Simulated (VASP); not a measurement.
# HfO2 in VASP: further runs

Runs on HfO2. Level: HSE06. Tasks: single point.

Everything below comes from runs of VASP 6.6.1. Logs are shortened: lines on timing, memory, paths and dates and some standing lists are left out, and cuts for length are marked.

## 1. The cell of the first run

The cell holds a slab with vacuum, 3 atoms: a = 3.281 Å, b = 3.281 Å, c = 29.276 Å, α = 90.00°, β = 90.00°, γ = 120.00°.

## 2. Single point, HSE06 (strain +1.5%)

POSCAR

```
HfO2
1.0
    3.2806098891      0.0000000000      0.0000000000
   -1.6403049446      2.8410915039      0.0000000000
    0.0000000000      0.0000000000     29.2760023432
Hf O
1 2
Direct
    0.0000000000      0.0000000000      0.3074190217
    0.3333333333      0.6666666667      0.3394338711
    0.6666666667      0.3333333333      0.2754041723
```

INCAR.step1

```
SYSTEM = HfO2
PREC = Accurate
ENCUT = 520
EDIFF = 1E-5
ISMEAR = 0
SIGMA = 0.01
LREAL = .False.
LASPH = .True.
NELM = 120
ALGO = Normal
ISIF = 2
LWAVE = .True.
LCHARG = .False.
LDIPOL = .True.
IDIPOL = 3
DIPOL = 0.5 0.5 0.307
GGA = PE
NBANDS = 18
GGA_COMPAT = .False.
NELMDL = -8
```

INCAR.step2

```
SYSTEM = HfO2
PREC = Accurate
ENCUT = 520
EDIFF = 1E-6
ISMEAR = 0
SIGMA = 0.01
LREAL = .False.
LASPH = .True.
NELM = 120
ALGO = Normal
ISIF = 2
LWAVE = .False.
LCHARG = .False.
LDIPOL = .True.
IDIPOL = 3
DIPOL = 0.5 0.5 0.307
GGA = PE
LHFCALC = .True.
HFSCREEN = 0.2079
PRECFOCK = Normal
ISTART = 1
NBANDS = 18
GGA_COMPAT = .False.
```

KPOINTS

```
Automatic mesh
0
Gamma
  6 6 1
  0 0 0
```

Potentials or basis: VASP PAW PBE potentials, release 64 (Hf_pv, O).

The run is started by

```console
> cat potpaw_PBE.64/Hf_pv/POTCAR potpaw_PBE.64/O/POTCAR > POTCAR
> cp INCAR.step1 INCAR
> mpirun -np 1 vasp_std > vasp.out
> cp INCAR.step2 INCAR
> mpirun -np 1 vasp_std > vasp.out
```

OUTCAR:

```text
SYSTEM = HfO2
   PREC = Accurate
   ENCUT = 520
   EDIFF = 1E-6
   ISMEAR = 0
   LREAL = .False.
   LASPH = .True.
   NELM = 120
   ISIF = 2
   GGA = PE
   LHFCALC = .True.
   HFSCREEN = 0.2079
   PRECFOCK = Normal
   ISTART = 1

 ion  position               nearest neighbor table
   1  0.000  0.000  0.307-   2 2.11   3 2.11   3 2.11   2 2.11   3 2.11   2 2.11
   2  0.333  0.667  0.339-   1 2.11   1 2.11   1 2.11
   3  0.667  0.333  0.275-   1 2.11   1 2.11   1 2.11

  LATTYP: Found a hexagonal cell.
 ALAT       =     3.2806098891
 C/A-ratio  =     8.9239511350

  Lattice vectors:

 A1 = (   3.2806098891,   0.0000000000,   0.0000000000)
 A2 = (  -1.6403049446,   2.8410915039,   0.0000000000)
 A3 = (   0.0000000000,   0.0000000000,  29.2760023432)

Analysis of symmetry for initial positions (statically):
=====================================================================
 Subroutine PRICEL returns:
 Original cell was already a primitive cell.

 Routine SETGRP: Setting up the symmetry group for a
 hexagonal supercell.

 Subroutine GETGRP returns: Found 12 space group operations
 (whereof  6 operations were pure point group operations)
 out of a pool of 24 trial point group operations.

The static configuration has the point symmetry C_3v.
 The point group associated with its full space group is D_3d.

Analysis of symmetry for dynamics (positions and initial velocities):
=====================================================================
 Subroutine PRICEL returns:
 Original cell was already a primitive cell.

 Routine SETGRP: Setting up the symmetry group for a
 hexagonal supercell.

 Subroutine GETGRP returns: Found 12 space group operations
 (whereof  6 operations were pure point group operations)
 out of a pool of 24 trial point group operations.

The dynamic configuration has the point symmetry C_3v.
 The point group associated with its full space group is D_3d.

 Subroutine INISYM returns: Found 12 space group operations
 (whereof  6 operations are pure point group operations),
 and found     1 'primitive' translations

----------------------------------------------------------------------------------------

                                     Primitive cell

  volume of cell :     272.8674

  direct lattice vectors                    reciprocal lattice vectors
[... 81 lines left out ...]
   PSTRESS=    0.0 pullay stress
   NELECT =      22.0000    total number of electrons
   NUPDOWN=      -1.0000    fix difference up-down
   EMIN   =  10.00;   EMAX   =-10.00  energy-range for DOS
   EFERMI =   0.00;   METHOD = LEGACY
   ISMEAR =     0;   SIGMA  =   0.01  broadening in eV -4-tet -1-fermi 0-gaus
   EFERMI_NEDOS =   21; number of points for ismear=-14 and -15
   IALGO  =     38    algorithm
   IMIX   =      1    mixing-type and parameters
     AMIX     =   0.40;   BMIX     =  1.00
     AMIX_MAG =   1.60;   BMIX_MAG =  1.00
  volume/ion in A,a.u.               =      90.96       613.80
  Fermi-wavevector in a.u.,A,eV,Ry     =   0.707237  1.336485  6.805426  0.500185
  Thomas-Fermi vector in A             =   1.793232
   LORBIT       =      0    0 simple, 1 ext, 2 COOP (PROOUT), +10 PAW based schemes
   GGA     = PE    functional components
   LHFCALC =     T    Hartree Fock is set to
   PRECFOCK=normal    Normal, Fast or Accurate (Low or Medium for compatibility)
   ENCUT4O =  -1.0   cutoff for four orbital integrals eV
   NKREDX  =     1    reduce k-point grid by
   NKREDY  =     1    reduce k-point grid by
   NKREDZ  =     1    reduce k-point grid by
   AEXX    =    0.2500 exact exchange contribution
   HFSCREEN=    0.2079 screening length (either q_TF or 0.3 A-1)
   HFSCREENC=   0.2079 screening length for correlation (either q_TF or 0.3 A-1)
   ENCUTFOCK=  -1.0 apply spherical cutoff to Coloumb kernel
   IVDW    =     0    specifies the selected vdW correction
   LEPSILON=     F    determine dielectric tensor
   LRPA    =     F    only Hartree local field effects (RPA)
 non-spin polarized calculation
 Gauss-broadening in eV      SIGMA  =   0.01
  energy-cutoff  :      520.00
  volume of cell :      272.87
 maximum number of plane-waves:      7428
  NGX = 20; NGY = 20; NGZ =180

 number of electron      22.0000011 magnetization

 dipolmoment           0.000000      0.000000     -0.000001 electrons x Angstroem

 Free energy of the ion-electron system (eV)
  ---------------------------------------------------
  ext. energy  EPLUGINS =         0.00000000
  ---------------------------------------------------
  free energy    TOTEN  =       -35.69835123 eV

  energy without entropy =      -35.69835123  energy(sigma->0) =      -35.69835123

 E-fermi :  -7.3539     XC(G=0):  -1.5181

 val. band max:       -7.4930696550   @ k =   0.1667   0.1667   0.0000
 cond. band min:      -0.9952998170   @ k =   0.3333   0.3333   0.0000
 fundamental gap:      6.4977698380
 Fermi energy:        -7.3539311704

 k-point     1 :       0.0000    0.0000    0.0000
  band No.  band energies     occupation
      1     -38.1864      2.00000
      2     -37.6963      2.00000
      3     -37.6963      2.00000
      4     -26.1938      2.00000
      5     -24.1718      2.00000
      6     -11.4595      2.00000
[... 124 lines left out ...]
      5     -24.7410      2.00000
      6     -10.7428      2.00000
[... 10 lines left out ...]
     17       5.7317      0.00000
     18       6.5515      0.00000

------------------------ aborting loop because EDIFF is reached ----------------------------------------

 vacuum level on the upper side and lower side of the slab       (xc-potential included)         0.001         0.001

  FORCE on cell =-STRESS in cart. coord.  units (eV):
  Direction    XX          YY          ZZ          XY          YZ          ZX
  --------------------------------------------------------------------------------------
  -------------------------------------------------------------------------------------
  Total       -2.8360967     -2.8360967     -0.6632829      0.0000000     -0.0000000      0.0000000
  in kB      -16.6525229    -16.6525229     -3.8945548      0.0000000     -0.0000000      0.0000000
  external PRESSURE =     -12.3998669 kB  Pullay stress =       0.0000000 kB

 VOLUME and BASIS-vectors are now :
 -----------------------------------------------------------------------------
  energy-cutoff  :      520.00
  volume of cell :      272.87
      direct lattice vectors                 reciprocal lattice vectors
     3.280609889  0.000000000  0.000000000     0.304821370  0.175988700  0.000000000
    -1.640304945  2.841091504  0.000000000     0.000000000  0.351977400  0.000000000
     0.000000000  0.000000000 29.276002343     0.000000000  0.000000000  0.034157669

 POSITION                                       TOTAL-FORCE (eV/Angst)
 -----------------------------------------------------------------------------------
      0.00000      0.00000      9.00000        -0.000000      0.000000      0.000000
     -0.00000      1.89406      9.93727        -0.000000      0.000000     -0.321156
      1.64030      0.94703      8.06273         0.000000      0.000000      0.321156
 -----------------------------------------------------------------------------------
    total drift:                                0.000000      0.000000     -0.000007

  FREE ENERGIE OF THE ION-ELECTRON SYSTEM (eV)
  ---------------------------------------------------
  free  energy   TOTEN  =       -35.6983512286 eV

  energy  without entropy=      -35.6983512286  energy(sigma->0) =      -35.69835123

 vacuum level on the upper side and lower side of the slab         1.330         1.330
```

OUTCAR.step1:

```text
SYSTEM = HfO2
   PREC = Accurate
   ENCUT = 520
   EDIFF = 1E-5
   ISMEAR = 0
   LREAL = .False.
   LASPH = .True.
[... 362 lines left out ...]
     -0.00000      1.89406      9.93727         0.000000     -0.000000      0.128155
      1.64030      0.94703      8.06273        -0.000000      0.000000     -0.128155
 -----------------------------------------------------------------------------------
    total drift:                                0.000000      0.000000      0.000256

  FREE ENERGIE OF THE ION-ELECTRON SYSTEM (eV)
  ---------------------------------------------------
  free  energy   TOTEN  =       -29.8198581663 eV

  energy  without entropy=      -29.8198581663  energy(sigma->0) =      -29.81985817

 vacuum level on the upper side and lower side of the slab         1.322         1.322
```

Run time: 22 min. Hardware: 1 thread of Intel Xeon 8259CL, shared host; peak memory 0.52 GiB.

What came out:

```
Free energy            : -35.6984 eV
Largest force          : 0.321 eV/Å
Band gap on the k mesh : 6.50 eV (least direct gap 6.75 eV)
```

Forces on the atoms (eV/Å):
```
Hf   0.000  0.000  0.000
O    0.000  0.000 -0.321
O    0.000  0.000  0.321
```

Caveat: the cell differs from its parent crystal (strain +1.5%); the PAW data sets were made with another functional, which shifts forces and pressure a little; spin-orbit coupling is left out, which moves the levels of the heavy elements.

[end of part 1 of 2]
